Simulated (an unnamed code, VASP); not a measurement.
# Two plane-wave programs on CuO

File INCAR:

```
SYSTEM = CuO
PREC     = Accurate       ! precision mode
ENCUT    = 820            ! plane-wave cutoff, eV
EDIFF    = 1E-6           ! SCF threshold, eV
ISMEAR   = 0              ! smearing method
SIGMA    = 0.05           ! smearing width, eV
LREAL    = .FALSE.        ! projectors in reciprocal space
LASPH    = .TRUE.         ! aspherical terms in the spheres
NELM     = 200            ! most SCF steps
ALGO     = Normal         ! electronic algorithm
ISIF     = 2              ! what is computed and relaxed
LWAVE    = .FALSE.        ! write WAVECAR
LCHARG   = .TRUE.         ! write CHGCAR
ISPIN    = 2              ! spin polarisation
MAGMOM   = 0.51 -0.51 0 0 ! initial moments
LORBIT   = 11             ! projections on sites
LMAXMIX  = 4              ! l up to which the mixer works
LDAU     = .TRUE.         ! DFT+U
LDAUTYPE = 2            
LDAUL    = 2 -1           ! shell
LDAUU    = 4 0            ! U, eV
LDAUJ    = 0 0          
LDAUPRINT= 1            
GGA      = CA             ! functional
LELF     = .TRUE.         ! ELF
LVHAR    = .TRUE.       
NBANDS   = 37             ! bands
GGA_COMPAT= .FALSE.
```

KPOINTS

```
regular mesh
0
G
  7 7 4
  0 0 0
```

Contents of POSCAR:

```
CuO
1.0
    2.3446497600     -1.7133998200      0.0000000000
    2.3446497600      1.7133998200      0.0000000000
   -0.8605499100      0.0000000000      5.0594394800
Cu O
2 2
Direct
    0.0032000000      0.4968000000      0.0000000000
    0.4968000000      0.0032000000      0.5000000000
    0.5714000000      0.4056000000      0.2537000000
    0.4056000000      0.5714000000      0.7537000000
```

Input for the unnamed code:

```yaml
crystal:
  lattice:
    - [2.34464976, -1.71339982, 0.0]
    - [2.34464976, 1.71339982, 0.0]
    - [-0.86054991, 0.0, 5.05943948]
  atoms:
    - { symbol: Cu, position: [0.0032, 0.4968, 0.0], spin: 1.0 }
    - { symbol: Cu, position: [0.4968, 0.0032, 0.5], spin: -1.0 }
    - { symbol: O, position: [0.5714, 0.4056, 0.2537] }
    - { symbol: O, position: [0.4056, 0.5714, 0.7537] }
basis:
  ecutwfc: 420
  ecutrho_ratio: 4
kpoints:
  mp_grid: { grid: [7, 7, 4] }
hamiltonian:
  xc: lda
  hubbard:
    sites:
      - { site: 0, l: d, u_eff: 4.0, starting_ns: [{ spin: up, occupation_matrix: s0up }, { spin: down, occupation_matrix: s0down }] }
      - { site: 1, l: d, u_eff: 4.0, starting_ns: [{ spin: up, occupation_matrix: s1up }, { spin: down, occupation_matrix: s1down }] }
    occupation_matrices:
      s0up:
        matrix:
          - [0.97, 0.0, 0.0, 0.0, 0.0]
          - [0.0, 0.97, 0.0, 0.0, 0.0]
          - [0.0, 0.0, 0.97, 0.0, 0.0]
          - [0.0, 0.0, 0.0, 0.97, 0.0]
          - [0.0, 0.0, 0.0, 0.0, 0.97]
      s0down:
        matrix:
          - [0.97, 0.0, 0.0, 0.0, 0.0]
          - [0.0, 0.02, 0.0, 0.0, 0.0]
          - [0.0, 0.0, 0.97, 0.0, 0.0]
          - [0.0, 0.0, 0.0, 0.97, 0.0]
          - [0.0, 0.0, 0.0, 0.0, 0.97]
      s1up:
        matrix:
          - [0.97, 0.0, 0.0, 0.0, 0.0]
          - [0.0, 0.97, 0.0, 0.0, 0.0]
          - [0.0, 0.0, 0.97, 0.0, 0.0]
          - [0.0, 0.0, 0.0, 0.02, 0.0]
          - [0.0, 0.0, 0.0, 0.0, 0.97]
      s1down:
        matrix:
          - [0.97, 0.0, 0.0, 0.0, 0.0]
          - [0.0, 0.97, 0.0, 0.0, 0.0]
          - [0.0, 0.0, 0.97, 0.0, 0.0]
          - [0.0, 0.0, 0.0, 0.97, 0.0]
          - [0.0, 0.0, 0.0, 0.0, 0.97]
    ns_hold: { iters: 12 }
scf:
  occupations: { method: gaussian, width: 0.05 }
  lower_state_search: "off"
  max_iter: 150
output:
  forces: true
  stress: true
  eigenvalues: true
  populations: true
  hubbard: { sites: [{ site: 0, l: d }, { site: 1, l: d }] }
magnetization:
  spin_polarized: true
```

Alike in both runs: task single point; functional LDA; k mesh 7 × 7 × 4; occupations gaussian, width 0.05 eV; collinear spin; Hubbard terms Cu d U = 4.0 eV.

```csv
,VASP,unnamed code
version,VASP 6.6.1,unnamed code
potentials or method,"VASP PAW LDA potentials, release 64 (Cu_sv_GW, O)","scalar-relativistic, plane waves, PAW"
plane-wave cutoff (eV),820,420
valence electrons in the cell,50,50
```

The unnamed code gave:

```
gap on the k mesh at the Fermi level (eV)                     : 0.06
least direct gap on the mesh (eV)                             : 0.59
pressure (GPa)                                                : -7.7
traceless stress, the component that is largest in VASP (GPa) : 2.39
rms of the force components (eV/Å)                            : 0.424
net moment per atom (μB)                                      : 0.00
size of the moment on the site where the two differ most (μB) : 0.46
```

Task: What did VASP give for the same quantities?

Result: gap on the k mesh at the Fermi level (eV): 0.38; least direct gap on the mesh (eV): 0.73; pressure (GPa): -10.0; traceless stress, the component that is largest in VASP (GPa): 2.39; rms of the force components (eV/Å): 0.413; net moment per atom (μB): 0.00; size of the moment on the site where the two differ most (μB): 0.56.

LDA's correlation is that of Perdew and Zunger in VASP and of Perdew and Wang (1992) in the unnamed code. Site moments also hang on the region over which each program counts them. The programs project onto different local orbitals, so the same U acts differently, and such runs can settle in different states. Atom by atom the forces differ by 0.014 eV/Å (rms over components). The unnamed code's warnings: specified occupation not kept, symmetry narrowed by occupation matrices.

How long it took:

- unnamed code: 35 s of wall time on 2 threads of an Intel Xeon Platinum 8223CL (Skylake/Cascade Lake), started by `dft run input.yaml --threads 2 --pin off --max-ram 3072MiB --backend cpu --events-out ev --progress --plain --runs-dir out`.

Each time is that of a single run on a shared host, so it is rough. A run may also have computed things that aren't shown. The unnamed code was a development build.
